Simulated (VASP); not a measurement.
# SiC5 (P6/mmm) in VASP: a series of runs

SiC5 is run at these levels: PBE; tasks: relaxation of cell and atoms, single point.

Everything below comes from runs of VASP 6.6.1. Logs are shortened: lines on timing, memory, paths and dates and some standing lists are left out, and cuts for length are marked.

## (1) The cell of the first run

It takes space group P6/mmm (No. 191, hexagonal). The conventional cell has a = 4.273 Å, b = 4.273 Å, c = 5.824 Å, α = 90.00°, β = 90.00°, γ = 120.00°. Within 3.8 Å of Si (site symmetry 6/mmm) lie 14 C at 2.91 to 3.36 Å. C (site symmetry 3m) has 1 C at 1.26 Å within 1.7 Å. C (site symmetry 6/mmm) has 12 C at 2.55 Å and 2 Si at 2.91 Å within 3.4 Å.

The cell was generated, and may not be a known phase.

## (2) Relaxation of cell and atoms, PBE

The input, INCAR:

```
PREC = Accurate ; ENCUT = 600
EDIFF = 1E-7 ; ISMEAR = 0
SIGMA = 0.2 ; LREAL = F
LASPH = T ; NELM = 120
ALGO = Normal ; ISIF = 3
LWAVE = F ; LCHARG = F
GGA = PE ; IBRION = 2
NSW = 36 ; EDIFFG = -0.08
GGA_COMPAT = F ; NELMIN = 4
```

The input, KPOINTS:

```
Automatic mesh
0
Gamma
  4 4 3
```

The input, POSCAR:

```
SiC5
1.0
    4.2726740900      0.0000000000      0.0000000000
   -2.1363370500      3.7002443100      0.0000000000
    0.0000000000      0.0000000000      5.8239261300
Si C
1 5
Direct
    0.0000000000      0.0000000000      0.0000000000
    0.3333333300      0.6666666700      0.6078016000
    0.6666666700      0.3333333300      0.6078016000
    0.6666666700      0.3333333300      0.3921984000
    0.3333333300      0.6666666700      0.3921984000
    0.0000000000      0.0000000000      0.5000000000
```

Potentials or basis: VASP PAW PBE potentials, release 64 (Si, C).

Launch:

```
$ cat potpaw_PBE.64/Si/POTCAR potpaw_PBE.64/C/POTCAR > POTCAR
$ mpirun -np 1 vasp_std > vasp.out
```

OUTCAR:

```text
PREC = Accurate
   ENCUT = 600
   EDIFF = 1E-7
   ISMEAR = 0
   LREAL = F
   LASPH = T
   NELM = 120
   ISIF = 3
   GGA = PE
   IBRION = 2
   NSW = 36
   EDIFFG = -0.08
   NELMIN = 4

 ion  position               nearest neighbor table
   1  0.000  0.000  0.000-
   2  0.333  0.667  0.608-   5 1.26
   3  0.667  0.333  0.608-   4 1.26
   4  0.667  0.333  0.392-   3 1.26
   5  0.333  0.667  0.392-   2 1.26
   6  0.000  0.000  0.500-

  LATTYP: Found a hexagonal cell.
 ALAT       =     4.2726740900
 C/A-ratio  =     1.3630635071

  Lattice vectors:

 A1 = (   4.2726740900,   0.0000000000,   0.0000000000)
 A2 = (  -2.1363370500,   3.7002443100,   0.0000000000)
 A3 = (   0.0000000000,   0.0000000000,   5.8239261300)

Analysis of symmetry for initial positions (statically):
=====================================================================
 Subroutine PRICEL returns:
 Original cell was already a primitive cell.

 Routine SETGRP: Setting up the symmetry group for a
 hexagonal supercell.

 Subroutine GETGRP returns: Found 24 space group operations
 (whereof 24 operations were pure point group operations)
 out of a pool of 24 trial point group operations.

The static configuration has the point symmetry D_6h.

Analysis of symmetry for dynamics (positions and initial velocities):
=====================================================================
 Subroutine PRICEL returns:
 Original cell was already a primitive cell.

 Routine SETGRP: Setting up the symmetry group for a
 hexagonal supercell.

 Subroutine GETGRP returns: Found 24 space group operations
 (whereof 24 operations were pure point group operations)
 out of a pool of 24 trial point group operations.

The dynamic configuration has the point symmetry D_6h.

 Subroutine INISYM returns: Found 24 space group operations
 (whereof 24 operations are pure point group operations),
 and found     1 'primitive' translations

----------------------------------------------------------------------------------------

                                     Primitive cell

  volume of cell :      92.0759

  direct lattice vectors                    reciprocal lattice vectors
     4.272674090  0.000000000  0.000000000     0.234045466  0.135126213  0.000000000
    -2.136337050  3.700244310  0.000000000     0.000000000  0.270252426  0.000000000
     0.000000000  0.000000000  5.823926130     0.000000000  0.000000000  0.171705475

  length of vectors
     4.272674090  4.272674098  5.823926130     0.270252426  0.270252426  0.171705475

  position of ions in fractional coordinates (direct lattice)
     0.000000000  0.000000000  0.000000000
     0.333333330  0.666666670  0.607801600
     0.666666670  0.333333330  0.607801600
     0.666666670  0.333333330  0.392198400
     0.333333330  0.666666670  0.392198400
     0.000000000  0.000000000  0.500000000

  ion indices of the primitive-cell ions
   primitive index   ion index
                 1           1
                 2           2
                 3           3
                 4           4
                 5           5
                 6           6

----------------------------------------------------------------------------------------

 KPOINTS: Automatic mesh

Automatic generation of k-mesh.
 Grid dimensions read from file:
 generate k-points for:    4    4    3

 Generating k-lattice:

  Cartesian coordinates                     Fractional coordinates (reciprocal lattice)
     0.058511367  0.033781553  0.000000000     0.250000000  0.000000000  0.000000000
     0.000000000  0.067563106  0.000000000     0.000000000  0.250000000  0.000000000
     0.000000000  0.000000000  0.057235158     0.000000000  0.000000000  0.333333333

  Length of vectors
     0.067563107  0.067563106  0.057235158

  Shift w.r.t. Gamma in fractional coordinates (k-lattice)
     0.000000000  0.000000000  0.000000000

 Subroutine IBZKPT returns following result:
 ===========================================

 Found      8 irreducible k-points:

 Following reciprocal coordinates:
            Coordinates               Weight
  0.000000  0.000000  0.000000      1.000000
  0.250000 -0.000000  0.000000      6.000000
  0.500000 -0.000000  0.000000      3.000000
  0.250000  0.250000  0.000000      6.000000
  0.000000  0.000000  0.333333      2.000000
  0.250000 -0.000000  0.333333     12.000000
  0.500000 -0.000000  0.333333      6.000000
  0.250000  0.250000  0.333333     12.000000
   k-points           NKPTS =      8   k-points in BZ     NKDIM =      8   number of bands    NBANDS=     16
   number of dos      NEDOS =    301   number of ions     NIONS =      6
   total plane-waves  NPLWV =  62208
   dimension x,y,z NGX =    36 NGY =   36 NGZ =   48
   dimension x,y,z NGXF=    72 NGYF=   72 NGZF=   96
   ions per type =               1   5
   NGX,Y,Z   is equivalent  to a cutoff of  14.01, 14.01, 13.70 a.u.
   NGXF,Y,Z  is equivalent  to a cutoff of  28.01, 28.01, 27.40 a.u.
 SYSTEM =  unknown system
   PREC   = accura    normal or accurate (medium, high low for compatibility)
   ISTART =      0    job   : 0-new  1-cont  2-samecut
   ICHARG =      2    charge: 1-file 2-atom 10-const
   ISPIN  =      1    spin polarized calculation?
   LNONCOLLINEAR =      F non collinear calculations
   LSORBIT =      F    spin-orbit coupling
   LASPH  =      T    aspherical Exc in radial PAW
   ENCUT  =  600.0 eV  44.10 Ry    6.64 a.u.   8.53  8.53 11.63*2*pi/ulx,y,z
   NELM   =    120;   NELMIN=  4; NELMDL= -5     # of ELM steps
   EDIFF  = 0.1E-06   stopping-criterion for ELM
   LREAL  =      F    real-space projection
   EDIFFG = -.8E-01   stopping-criterion for IOM
   NSW    =     36    number of steps for IOM
   IBRION =      2    ionic relax: 0-MD 1-quasi-New 2-CG
   NFREE  =      1    steps in history (QN), initial steepest desc. (CG)
   ISIF   =      3    stress and relaxation
   ISYM   =      2    0-nonsym 1-usesym 2-fastsym
   POTIM  = 0.5000    time-step for ionic-motion
   TEBEG  =    0.0;   TEEND  =   0.0 temperature during run
   PSTRESS=    0.0 pullay stress
   NELECT =      24.0000    total number of electrons
   NUPDOWN=      -1.0000    fix difference up-down
   EMIN   =  10.00;   EMAX   =-10.00  energy-range for DOS
   EFERMI =   0.00;   METHOD = LEGACY
   ISMEAR =     0;   SIGMA  =   0.20  broadening in eV -4-tet -1-fermi 0-gaus
   EFERMI_NEDOS =   21; number of points for ismear=-14 and -15
   IALGO  =     38    algorithm
   IMIX   =      4    mixing-type and parameters
     AMIX     =   0.40;   BMIX     =  1.00
     AMIX_MAG =   1.60;   BMIX_MAG =  1.00
  volume/ion in A,a.u.               =      15.35       103.56
  Fermi-wavevector in a.u.,A,eV,Ry     =   1.045755  1.976190 14.879376  1.093603
  Thomas-Fermi vector in A             =   2.180564
   LORBIT       =      0    0 simple, 1 ext, 2 COOP (PROOUT), +10 PAW based schemes
   GGA     = PE    functional components
   LHFCALC =     F    Hartree Fock is set to
   AEXX    =    0.0000 exact exchange contribution
   IVDW    =     0    specifies the selected vdW correction
   LEPSILON=     F    determine dielectric tensor
   LRPA    =     F    only Hartree local field effects (RPA)
 conjugate gradient relaxation of ions
 non-spin polarized calculation
 Gauss-broadening in eV      SIGMA  =   0.20
  energy-cutoff  :      600.00
  volume of cell :       92.08
 maximum number of plane-waves:      3113
 NGX is ok and might be reduce to    36

--------------------------------------- Ionic step        1  -------------------------------------------

 number of electron      24.0000000 magnetization

 Free energy of the ion-electron system (eV)
  ---------------------------------------------------
  ext. energy  EPLUGINS =         0.00000000
  ---------------------------------------------------
  free energy    TOTEN  =       -29.78519173 eV

  energy without entropy =      -29.70627677  energy(sigma->0) =      -29.74573425

------------------------ aborting loop because EDIFF is reached ----------------------------------------

  FORCE on cell =-STRESS in cart. coord.  units (eV):
  Direction    XX          YY          ZZ          XY          YZ          ZX
  --------------------------------------------------------------------------------------
  -------------------------------------------------------------------------------------
  Total       -3.3093014     -3.3093014      1.8691986      0.0000000     -0.0000000     -0.0000000
  in kB      -57.5838738    -57.5838740     32.5252026      0.0000001     -0.0000000     -0.0000000
  external PRESSURE =     -27.5475151 kB  Pullay stress =       0.0000000 kB
[... 101 lines left out ...]
  FREE ENERGIE OF THE ION-ELECTRON SYSTEM (eV)
  ---------------------------------------------------
  free  energy   TOTEN  =       -28.7328686311 eV

  energy  without entropy=      -28.6187482474  energy(sigma->0) =      -28.67580844

 E-fermi :   2.8923     XC(G=0):  -9.7858

 val. band max:        2.7965679320   @ k =   0.2500   0.2500   0.3333
 cond. band min:       2.9244702882   @ k =   0.5000  -0.0000   0.3333
 fundamental gap:      0.1279023562
 Fermi energy:         2.8923195000

 k-point     1 :       0.0000    0.0000    0.0000
  band No.  band energies     occupation
      1     -13.2875      2.00000
      2      -9.1915      2.00000
      3      -5.3835      2.00000
      4      -4.6021      2.00000
      5      -3.3746      2.00000
      6      -1.5342      2.00000
[... 8 lines left out ...]
     15       5.2245      0.00000
     16       5.4311      0.00000
[... 116 lines left out ...]
  band No.  band energies     occupation
      1     -12.0385      2.00000
      2     -10.7647      2.00000
      3      -6.8365      2.00000
      4      -4.2760      2.00000
      5      -2.4748      2.00000
      6      -1.7625      2.00000
[... 8 lines left out ...]
     15       4.3480      0.00000
     16       5.3247      0.00000

 E-fermi :  10.0793     XC(G=0): -12.7492

 val. band max:       10.0183610581   @ k =   0.2500  -0.0000   0.0000
 cond. band min:      10.0903337848   @ k =   0.5000  -0.0000   0.3333
 fundamental gap:      0.0719727267
 Fermi energy:        10.0793100006

 k-point     1 :       0.0000    0.0000    0.0000
  band No.  band energies     occupation
      1     -10.8163      2.00000
      2      -2.1370      2.00000
      3      -1.0921      2.00000
      4      -1.0862      2.00000
      5       2.3093      2.00000
      6       2.5268      2.00000
[... 8 lines left out ...]
     15      12.2788      0.00000
     16      14.0916      0.00000
[... 116 lines left out ...]
  band No.  band energies     occupation
      1      -8.3051      2.00000
      2      -5.8493      2.00000
      3      -4.0166      2.00000
      4      -1.6596      2.00000
      5       1.4720      2.00000
      6       1.5977      2.00000
[... 8 lines left out ...]
     15      11.8032      0.00000
     16      12.4874      0.00000

[... ionic steps 4 to 26 ...]

--------------------------------------- Ionic step       27  -------------------------------------------

 number of electron      24.0000000 magnetization

------------------------ aborting loop because EDIFF is reached ----------------------------------------

  FORCE on cell =-STRESS in cart. coord.  units (eV):
  Direction    XX          YY          ZZ          XY          YZ          ZX
  --------------------------------------------------------------------------------------
  -------------------------------------------------------------------------------------
  Total        0.2594086      0.2594086      0.0505372     -0.0000000      0.0000000      0.0000000
  in kB        7.8782856      7.8782856      1.5348229     -0.0000000      0.0000000      0.0000000
  external PRESSURE =       5.7637980 kB  Pullay stress =       0.0000000 kB
[... 65 lines left out ...]
  energy  without entropy=      -33.2224040919  energy(sigma->0) =      -33.24136119

--------------------------------------- Ionic step       29  -------------------------------------------

 number of electron      24.0000000 magnetization

 Free energy of the ion-electron system (eV)
  ---------------------------------------------------
  ext. energy  EPLUGINS =         0.00000000
  ---------------------------------------------------
  free energy    TOTEN  =       -33.26207657 eV

  energy without entropy =      -33.22010240  energy(sigma->0) =      -33.24108948

 E-fermi :   7.3351     XC(G=0): -11.7840

 val. band max:        7.2612114811   @ k =   0.0000   0.0000   0.3333
 cond. band min:       7.5023324595   @ k =   0.2500  -0.0000   0.3333
 fundamental gap:      0.2411209784
 Fermi energy:         7.3351347419

 k-point     1 :       0.0000    0.0000    0.0000
  band No.  band energies     occupation
      1     -11.0063      2.00000
      2      -4.8558      2.00000
      3      -3.1071      2.00000
      4      -1.9209      2.00000
      5       0.0532      2.00000
      6       1.3081      2.00000
[... 8 lines left out ...]
     15       8.6077      0.00000
     16      10.8816      0.00000
[... 164 lines left out ...]
  FREE ENERGIE OF THE ION-ELECTRON SYSTEM (eV)
  ---------------------------------------------------
  free  energy   TOTEN  =       -33.2620765652 eV

  energy  without entropy=      -33.2201023958  energy(sigma->0) =      -33.24108948

 reached required accuracy - stopping structural energy minimisation
```

Wall time 11 min (1 thread of Intel Xeon 8481C, shared host); peak memory 0.25 GiB.

Results:

```yaml
Free_energy: -33.2621 eV
Relaxed_volume: 8.93 Å³/atom
Relaxed_cell: a = 3.922 Å, b = 3.922 Å, c = 4.021 Å, α = 90.00°, β = 90.00°, γ = 120.00°
Space_group_after_relaxing_to_0.1_Å: P6/mmm (No. 191)
Energy_gained_by_relaxing: 579.5 meV/atom
Ionic_steps: 29
Pressure_after_relaxing: 0.0 GPa
Largest_force_after_relaxing: 0.011 eV/Å
Band_gap_on_the_k_mesh: zero (bands 12 and 13 overlap by 0.81 eV)
```

Forces on the atoms (eV/Å):
```
Si   0.000  0.000  0.000
C    0.000  0.000 -0.011
C    0.000  0.000 -0.011
C    0.000  0.000  0.011
C    0.000  0.000  0.011
C    0.000  0.000  0.000
```

Stress tensor (GPa, compression positive):
```
-0.11  0.00  0.00
 0.00 -0.11  0.00
 0.00  0.00  0.36
```

The path:
```tsv
step	energy change (eV)	largest force (eV/Å)	pressure (GPa)	volume (Å³)
1	0.0000	4.9563	-2.75	92.08
2	2.0269	3.0088	-28.53	88.55
3	1.0523	3.6432	-23.43	89.75
4	0.0911	3.3292	-17.57	90.69
5	-0.3493	0.9108	-11.88	91.39
6	-0.3653	0.2562	-9.87	91.58
7	-0.3673	0.0704	-10.42	91.53
8	-1.2070	0.6274	-7.76	80.39
9	-2.0862	8.1154	26.98	52.04
10	-2.1728	7.7014	27.14	51.44
11	-2.3673	6.4500	28.82	49.67
12	-2.5609	5.6536	31.55	46.25
13	-2.1860	5.0122	51.71	39.85
14	-2.4476	4.9185	40.47	43.64
15	-2.4820	5.3860	37.59	44.65
16	-2.6314	4.7179	33.36	45.14
17	-2.9677	2.9294	21.82	46.64
18	-3.2116	0.2017	3.71	49.73
19	-3.2281	0.2138	3.45	49.82
20	-3.2739	0.2568	2.75	50.09
21	-3.3467	0.3343	1.67	50.61
22	-3.4398	0.0210	1.83	51.65
23	-3.4056	0.2771	2.90	53.63
24	-3.4701	0.1007	2.02	52.54
25	-3.4706	0.0749	2.01	52.45
26	-3.4728	0.2144	0.40	52.79
27	-3.4729	0.1829	0.58	52.75
28	-3.4751	0.1210	0.36	53.04
29	-3.4769	0.0106	0.05	53.57
```

Final structure:
```cif
data_structure
_symmetry_space_group_name_H-M 'P 1'
_symmetry_Int_Tables_number 1
_cell_length_a 3.9220
_cell_length_b 3.9220
_cell_length_c 4.0211
_cell_angle_alpha 90.000
_cell_angle_beta 90.000
_cell_angle_gamma 120.000
_cell_volume 53.57
loop_
_atom_site_label
_atom_site_type_symbol
_atom_site_fract_x
_atom_site_fract_y
_atom_site_fract_z
_atom_site_occupancy
Si1 Si 0.00000 0.00000 0.00000 1
C1 C 0.33333 0.66667 0.66983 1
C2 C 0.66667 0.33333 0.66983 1
C3 C 0.66667 0.33333 0.33017 1
C4 C 0.33333 0.66667 0.33017 1
C5 C 0.00000 0.00000 0.50000 1
```

Caveat: the k points lie up to 0.52 Å⁻¹ apart in the final cell, too coarse for converged energies and pressures of a metal; the volume moved by over 15 % at a fixed basis, so the end points are rough.

(Continued in part 2 of 2.)

The gap in the log of VASP goes by the Fermi energy; the results here count the filled bands.